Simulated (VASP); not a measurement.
Write the native input for VASP 6.6.1 that does the following.

- Task: single point
- Functional: PBE
- Potentials or basis: VASP PAW PBE potentials, release 64 (In_d, As)
- Cutoff: 400 eV
- k mesh: 4 × 4 × 1
- Occupations: methfessel-paxton, width 0.1 eV
- Spin: no spin polarisation
- Dipole correction: yes
- Further INCAR settings: ALGO = Normal; EDIFF = 1e-06; NBANDS = 26; NELMDL = -8

The structure of InAs lies in POSCAR:

```
InAs
1.0
    4.2680965312      0.0000000000      0.0000000000
    2.1340482656      3.6962800219      0.0000000000
    0.0000000000      0.0000000000     20.3561077810
In As
2 2
Direct
    0.0000000000      0.0000000000      0.3930024387
    0.3333333333      0.3333333333      0.5641985368
    0.3333333333      0.3333333333      0.4358014632
    0.6666666667      0.6666666667      0.6069975613
```

The input as run:

INCAR

```
ALGO = Normal
DIPOL = 0.5 0.5 0.500
EDIFF = 1E-6
ENCUT = 400
GGA = PE
GGA_COMPAT = F
IDIPOL = 3
ISIF = 2
ISMEAR = 1
LASPH = T
LCHARG = T
LDIPOL = T
LELF = T
LREAL = F
LVACPOTAV = T
LVHAR = T
LWAVE = F
NBANDS = 26
NELM = 120
NELMDL = -8
PREC = Accurate
SIGMA = 0.1
```

KPOINTS

```
k-points
0
Gamma
  4 4 1
```

Potentials or basis: VASP PAW PBE potentials, release 64 (In_d, As).

Command:

```sh
$ cat potpaw_PBE.64/In_d/POTCAR potpaw_PBE.64/As/POTCAR > POTCAR
$ mpirun -np 1 vasp_std > vasp.out
```

It gave:

| Quantity | Value |
| --- | --- |
| Largest force | 1.099 eV/Å |
| Band gap on the k mesh | 0.10 eV (least direct gap 0.37 eV) |

Caveat: the k points lie up to 0.42 Å⁻¹ apart; semilocal functionals underestimate gaps, and a narrow one can read as zero; spin-orbit coupling is left out, which moves the levels of the heavy elements.

It took 91 s on 1 thread of Intel Xeon 8481C, with other jobs on the host, peak memory 0.32 GiB.
